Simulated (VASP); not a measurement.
# AlGaN2 (Pmn2_1) in VASP: a series of runs, part 2 of 2

VASP 6.6.1. Earlier steps stand in the parts before.

**3. Single point, PBE**

This run uses another cell than the first one, of 11.20 Å³/atom.

Contents of INCAR:

```
SYSTEM = AlGaN2
ALGO = Normal
EDIFF = 1E-6
ENCUT = 600
GGA = PE
GGA_COMPAT = .False.
ISIF = 2
ISMEAR = -1
LASPH = .True.
LCHARG = .False.
LREAL = .False.
LWAVE = .False.
NBANDS = 36
NELM = 120
PREC = Accurate
SIGMA = 0.02
```

Contents of KPOINTS:

```
k-points
0
Gamma
  8 4 6
  0 0 0
```

Contents of POSCAR:

```
AlGaN2
1.0
    3.1641369770      0.0000000000      0.0000000000
    0.0000000000      6.3290495425      0.0000000000
    0.0000000000      0.0000000000      4.4741939973
Al N Ga
2 4 2
Direct
    0.0000000000      0.6218890697     -0.0004280171
    0.5000000000      0.3781109303      0.4995719829
    0.5000000000      0.6177844840      0.7588911379
    0.0000000000      0.3822155160      0.2588911379
    0.5000000000      0.1314347586      0.7411438860
    0.0000000000      0.8685652414      0.2411438860
    0.0000000000      0.1280900936      0.0003929932
    0.5000000000      0.8719099064      0.5003929932
```

Potentials or basis: VASP PAW PBE potentials, release 64 (Al, N, Ga_d).

Run with:

```bash
$ cat potpaw_PBE.64/Al/POTCAR potpaw_PBE.64/N/POTCAR potpaw_PBE.64/Ga_d/POTCAR > POTCAR
$ mpirun -np 1 vasp_std > vasp.out
```

Wall time 2.6 min (1 thread of Oxide Virtual Turin-like, shared host); peak memory 0.32 GiB.

It converged, with:

| Quantity | Value |
| --- | --- |
| Free energy | -53.9872 eV |
| Pressure | -0.2 GPa |
| Largest force | 0.020 eV/Å |
| Band gap on the k mesh | 2.54 eV (least direct gap 2.59 eV) |

Forces in eV/Å, atoms in the order of the input:
```
Al   0.000 -0.003  0.001
Al   0.000  0.003  0.001
N    0.000 -0.015  0.013
N    0.000  0.015  0.013
N    0.000  0.015 -0.013
N    0.000 -0.015 -0.013
Ga   0.000  0.000 -0.001
Ga   0.000  0.000 -0.001
```

Levels at points of the mesh, in eV from the valence-band top:
```csv
k point,band 24,band 25,band 26,band 27,band 28,band 29
"(0.00, 0.00, 0.00)",-0.17,-0.13,-0.05,2.54,3.20,6.45
"(0.50, 0.00, 0.00)",-2.32,-0.92,-0.92,3.24,3.24,6.41
"(0.00, 0.50, 0.00)",-0.86,-0.52,0.00,4.34,4.78,4.84
"(0.50, 0.50, 0.00)",-2.18,-2.07,-2.07,4.93,4.93,5.11
"(0.00, 0.00, 0.50)",-0.81,-0.74,-0.74,4.80,4.80,5.71
"(0.50, 0.00, 0.50)",-0.84,-0.83,-0.83,5.38,5.38,5.98
"(0.00, 0.50, 0.50)",-1.01,-0.86,-0.86,5.39,5.39,6.24
"(0.50, 0.50, 0.50)",-1.67,-1.42,-1.42,6.54,6.54,6.87
```

A k mesh can miss the band edges.

**4. Single point, r2SCAN**

Contents of POSCAR:

```
AlGaN2
1.0
    3.1346196861      0.0000000000      0.0000000000
    0.0000000000      6.2702748783      0.0000000000
    0.0000000000      0.0000000000      4.4328902441
Al N Ga
2 4 2
Direct
    0.0000000000      0.6221819137     -0.0005149541
    0.5000000000      0.3778180863      0.4994850459
    0.5000000000      0.6183183241      0.7581730525
    0.0000000000      0.3816816759      0.2581730525
    0.5000000000      0.1310043333      0.7417987144
    0.0000000000      0.8689956667      0.2417987144
    0.0000000000      0.1277942226      0.0005431872
    0.5000000000      0.8722057774      0.5005431872
```

Contents of INCAR.step1:

```
PREC     = Accurate       # precision mode
ENCUT    = 660            # plane-wave cutoff, eV
ISMEAR   = -1             # smearing method
SIGMA    = 0.02           # smearing width, eV
LREAL    = False          # projectors in reciprocal space
LASPH    = True           # aspherical terms in the spheres
NELM     = 120            # most SCF steps
NBANDS   = 36             # bands
GGA      = PE             # functional
ALGO     = Normal         # electronic algorithm
EDIFF    = 1E-5           # SCF threshold, eV
LWAVE    = True           # write WAVECAR
LCHARG   = False          # write CHGCAR
GGA_COMPAT= False
```

Contents of INCAR.step2:

```
PREC     = Accurate       # precision mode
ENCUT    = 660            # plane-wave cutoff, eV
EDIFF    = 1E-6           # SCF threshold, eV
ISMEAR   = -1             # smearing method
SIGMA    = 0.02           # smearing width, eV
LREAL    = False          # projectors in reciprocal space
LASPH    = True           # aspherical terms in the spheres
NELM     = 120            # most SCF steps
ALGO     = Normal         # electronic algorithm
ISIF     = 2              # what is computed and relaxed
LWAVE    = False          # write WAVECAR
LCHARG   = True           # write CHGCAR
METAGGA  = R2SCAN         # meta-GGA
LMIXTAU  = True         
LELF     = True           # ELF
LVHAR    = True         
NBANDS   = 36             # bands
ISTART   = 1            
GGA_COMPAT= False
```

Contents of KPOINTS:

```
regular mesh
0
Gamma
  8 4 6
```

Run with:

```bash
$ cat potpaw_PBE.64/Al/POTCAR potpaw_PBE.64/N/POTCAR potpaw_PBE.64/Ga_d/POTCAR > POTCAR
$ cp INCAR.step1 INCAR
$ mpirun -np 1 vasp_std > vasp.out
$ cp INCAR.step2 INCAR
$ mpirun -np 1 vasp_std > vasp.out
```

It took 18 min on 1 thread of Oxide Virtual Turin-like, shared host; peak memory 0.37 GiB.

Results (log left out):

```yaml
Free_energy: -82.1431 eV
Pressure: 0.4 GPa
Largest_force: 0.084 eV/Å
Band_gap_on_the_k_mesh: 3.24 eV (least direct gap 3.29 eV)
```

Forces on the atoms (eV/Å):
```
Al   0.000 -0.001  0.001
Al   0.000  0.001  0.001
N    0.000 -0.060  0.044
N    0.000  0.060  0.044
N    0.000  0.066 -0.051
N    0.000 -0.066 -0.051
Ga   0.000  0.001  0.007
Ga   0.000 -0.001  0.007
```

Levels at points of the mesh, in eV from the valence-band top:
```tsv
k point	band 24	band 25	band 26	band 27	band 28	band 29
(0.00, 0.00, 0.00)	-0.20	-0.16	-0.06	3.24	3.70	7.28
(0.50, 0.00, 0.00)	-2.48	-0.99	-0.99	3.73	3.73	7.26
(0.00, 0.50, 0.00)	-0.89	-0.59	0.00	5.03	5.39	5.60
(0.50, 0.50, 0.00)	-2.31	-2.20	-2.20	5.51	5.51	5.71
(0.00, 0.00, 0.50)	-0.87	-0.79	-0.79	5.51	5.51	6.52
(0.50, 0.00, 0.50)	-0.91	-0.90	-0.90	6.22	6.22	6.59
(0.00, 0.50, 0.50)	-1.06	-0.91	-0.91	6.16	6.16	7.06
(0.50, 0.50, 0.50)	-1.79	-1.51	-1.51	7.29	7.29	7.61
```

Caveat: the PAW data sets were made with another functional, which shifts forces and pressure a little. A k mesh can miss the band edges.

**5. Single point, r2SCAN**

POSCAR is that of step 4.

Contents of INCAR.step1:

```
ALGO = Normal
EDIFF = 1E-5
ENCUT = 660
GGA = PE
GGA_COMPAT = False
ISMEAR = 0
LASPH = True
LCHARG = False
LREAL = False
LWAVE = True
NBANDS = 36
NELM = 120
PREC = Accurate
SIGMA = 0.01
```

Contents of INCAR.step2:

```
ALGO = Normal
EDIFF = 1E-6
ENCUT = 660
GGA_COMPAT = False
ISIF = 2
ISMEAR = 0
ISTART = 1
LASPH = True
LCHARG = False
LMIXTAU = True
LREAL = False
LWAVE = False
METAGGA = R2SCAN
NBANDS = 36
NELM = 120
PREC = Accurate
SIGMA = 0.01
```

Contents of KPOINTS:

```
k-points
0
Gamma
  8 4 6
```

Run with:

```bash
$ cat potpaw_PBE.64/Al/POTCAR potpaw_PBE.64/N/POTCAR potpaw_PBE.64/Ga_d/POTCAR > POTCAR
$ cp INCAR.step1 INCAR
$ mpirun -np 1 vasp_std > vasp.out
$ cp INCAR.step2 INCAR
$ mpirun -np 1 vasp_std > vasp.out
```

Run time: 25 min. Hardware: 1 thread of Oxide Virtual Turin-like, shared host; peak memory 0.36 GiB.

It converged, with:

* Free energy: -82.1431 eV
* Pressure: 0.4 GPa
* Largest force: 0.084 eV/Å
* Band gap on the k mesh: 3.24 eV (least direct gap 3.29 eV)

Forces in eV/Å, atoms in the order of the input:
```
Al   0.000 -0.001  0.001
Al   0.000  0.001  0.001
N    0.000 -0.060  0.044
N    0.000  0.060  0.044
N    0.000  0.066 -0.051
N    0.000 -0.066 -0.051
Ga   0.000  0.001  0.007
Ga   0.000 -0.001  0.007
```

Levels at points of the mesh, in eV from the valence-band top:
| k point | band 24 | band 25 | band 26 | band 27 | band 28 | band 29 |
| --- | --- | --- | --- | --- | --- | --- |
| (0.00, 0.00, 0.00) | -0.20 | -0.16 | -0.06 | 3.24 | 3.70 | 7.28 |
| (0.50, 0.00, 0.00) | -2.48 | -0.99 | -0.99 | 3.73 | 3.73 | 7.26 |
| (0.00, 0.50, 0.00) | -0.89 | -0.59 | 0.00 | 5.03 | 5.39 | 5.60 |
| (0.50, 0.50, 0.00) | -2.31 | -2.20 | -2.20 | 5.51 | 5.51 | 5.71 |
| (0.00, 0.00, 0.50) | -0.87 | -0.79 | -0.79 | 5.51 | 5.51 | 6.52 |
| (0.50, 0.00, 0.50) | -0.91 | -0.90 | -0.90 | 6.22 | 6.22 | 6.59 |
| (0.00, 0.50, 0.50) | -1.06 | -0.91 | -0.91 | 6.16 | 6.16 | 7.06 |
| (0.50, 0.50, 0.50) | -1.79 | -1.51 | -1.51 | 7.29 | 7.29 | 7.61 |

Caveat: the PAW data sets were made with another functional, which shifts forces and pressure a little.

**6. The runs side by side**

```csv
level,cell,cutoff (eV),smearing,gap on the mesh (eV),pressure (GPa),largest force (eV/Å)
PBE,"a = 3.135, b = 6.270, c = 4.433 Å, 8 atoms, atomic positions A",600,fermi-dirac 0.02 eV,2.74,5.2,0.09
PBE,"a = 3.164, b = 6.329, c = 4.474 Å, 8 atoms, atomic positions B",600,fermi-dirac 0.02 eV,2.54,-0.2,0.02
r2SCAN,"a = 3.135, b = 6.270, c = 4.433 Å, 8 atoms, atomic positions A",660,fermi-dirac 0.02 eV,3.24,0.4,0.08
r2SCAN,"a = 3.135, b = 6.270, c = 4.433 Å, 8 atoms, atomic positions A",660,gaussian 0.01 eV,3.24,0.4,0.08
```

Alike in all rows: task single point; potentials or basis VASP PAW PBE potentials, release 64 (Al, N, Ga_d); no spin polarisation; k mesh 8 × 4 × 6.

On the cell as given the gap runs from 2.74 eV (PBE) to 3.24 eV (r2SCAN). The pressure there spans 0.4 GPa (r2SCAN) to 5.2 GPa (PBE); a positive pressure means that this level wants a larger cell, a negative one a smaller.

Caveats: the PAW data sets were made with another functional, which shifts forces and pressure a little (at least some runs); the cell stands under pressure (at least some runs).

Total energies depend on the potentials used, so only differences within one code and one set of settings carry meaning.
